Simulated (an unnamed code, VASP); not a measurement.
**LiCd12 in VASP and in the unnamed code**

```
Cd Li
1.0
     5.96000    0.00000    0.00000
    -4.47000    7.74227    0.00000
     0.00000    0.00000    5.62028
Cd Li
12 1
Direct
  0.96474 0.05447 0.09839
  0.20721 0.22570 0.54635
  0.82909 0.29513 0.80560
  0.30006 0.59325 0.69589
  0.92059 0.66444 0.95315
  0.16403 0.83280 0.40257
  0.36612 0.98279 0.87439
  0.61345 0.15613 0.33456
  0.42802 0.36788 0.02280
  0.70111 0.51980 0.47751
  0.51461 0.73173 0.16669
  0.76291 0.90640 0.62521
  0.06400 0.44439 0.24958
```

Alike in both runs: functional PBEsol; k mesh 3 × 2 × 3; occupations gaussian, width 0.1 eV; no spin polarisation.

The unnamed code relaxed the structure, and its values are those at the end. VASP's run is a single point on that final structure, the one shown.

```csv
,VASP,unnamed code
version,VASP 6.6.1,unnamed code
potentials or method,"VASP PAW PBE potentials, release 64 (Cd, Li_sv), cutoff 520 eV","scalar-relativistic, plane waves, PAW"
valence electrons in the cell,147,243
```

|  | VASP | unnamed code | unnamed code less VASP |
| --- | --- | --- | --- |
| rms of the force components (eV/Å) | 0.005 | 0.003 | -0.0019 |

VASP's potentials were made for PBE, not for PBEsol. With one functional, cell and mesh, what is left measures potentials, basis and numerics. VASP's potentials hold 147 valence electrons a cell and the unnamed code's 243, so a difference there can come from the potentials and not from the codes.

The k mesh is coarse, so the values compare programs but aren't converged. Noted on VASP's run: the cutoff is short for stress, so the pressure is rough.

Time and hardware:

- unnamed code: 119 s of wall time on 4 threads of an Intel Xeon 6975P-C (Granite Rapids), started by `dft run input.yaml --threads 4 --pin off --max-ram 10240MiB --backend cpu --events-out ev --progress --plain --runs-dir out`.

Each time is that of a single run on a host shared with other jobs, which can slow it. The unnamed code's time covers its whole relaxation, of 19 steps. The unnamed code was a development build. These times show the scale of the cost.
